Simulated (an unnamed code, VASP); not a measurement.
## Two plane-wave programs on Ni

```
CELL_PARAMETERS angstrom
0.00000 1.79374 1.79374
1.79374 0.00000 1.79374
1.79374 1.79374 0.00000
ATOMIC_POSITIONS crystal
Ni 0.00000 0.00000 0.00000
```

Alike in both runs: task single point; functional PBE; k mesh 20 × 20 × 20; occupations gaussian, width 0.1 eV; collinear spin.

|  | VASP | unnamed code |
| --- | --- | --- |
| version | VASP 6.6.1 | unnamed code |
| potentials or method | VASP PAW PBE potentials, release 64 (Ni) | scalar-relativistic, plane waves, PAW |
| plane-wave cutoff (eV) | 520 | 420 |
| valence electrons in the cell | 10 | 18 |

|  | VASP | unnamed code | unnamed code less VASP |
| --- | --- | --- | --- |
| gap on the k mesh at the Fermi level (eV) | none | none | - |
| pressure (GPa) | -10.1 | -10.1 | +0.04 |
| net moment per atom (μB) | 0.64 | 0.65 | +0.010 |
| size of the moment on the site where the two differ most (μB) | 0.66 | 0.69 | +0.034 |

Site moments also hang on the region over which each program counts them. A gap of «none» marks a metal or a gap that the smearing closes. VASP's potentials hold 10 valence electrons a cell and the unnamed code's 18, so a difference there can come from the potentials and not from the codes.

Run times:

|  | VASP | unnamed code |
| --- | --- | --- |
| wall time | not given | 11 s |
| run on | 1 core | 1 thread |
| processor | AMD EPYC 7R13 (Zen 3) | Intel Xeon Platinum 8375C (Ice Lake) |
| launch command | `mpirun -np 1 vasp_std > vasp.out` | `dft run input.yaml --threads 1 --pin off --max-ram 2560MiB --backend cpu --events-out ev --progress --plain --runs-dir out` |

Each run was timed once on a shared host, so it is rough. A run may also have computed things that aren't shown. The unnamed code was a development build.
